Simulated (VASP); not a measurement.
Fe:

```
Fe
1.0
    -1.36502    1.36502    1.36502
     1.36502   -1.36502    1.36502
     1.36502    1.36502   -1.36502
Fe
1
Direct
  0.00000 0.00000 0.00000
```

Base run:

| Quantity | Value |
| --- | --- |
| Program | VASP 6.6.1 |
| Functional | r2SCAN |
| Potentials or basis | VASP PAW PBE potentials, release 64 (Fe) |
| Cutoff | 660 eV |
| k mesh | 16 × 16 × 16 |
| Occupations | gaussian, width 1 eV |
| Spin | no spin polarisation |

Its results: band gap on the k mesh zero (bands 4 and 5 overlap by 2.14 eV); pressure 9.5 GPa.

Question: The run is repeated on the same cell with these changes: occupations from gaussian, width 1 eV to methfessel-paxton, width 0.01 eV. What comes out?

Answer: Band gap on the k mesh zero (bands 4 and 5 overlap by 2.13 eV); pressure -0.2 GPa.

Caveats: the PAW data sets were made with another functional, which shifts forces and pressure a little; the run has no spin polarisation; the cell stands under pressure (at least some runs); so wide a smearing shifts energies and pressures (at least some runs).

Time and hardware: of two timed runs behind this (r2SCAN single point), the shorter needed 30 s of wall time and the longer 84 s, on one MPI rank of AMD EPYC (Zen 3) or Intel Xeon 8481C. Launch command: `mpirun -np 1 vasp_std > vasp.out`. The hosts were shared with other jobs.
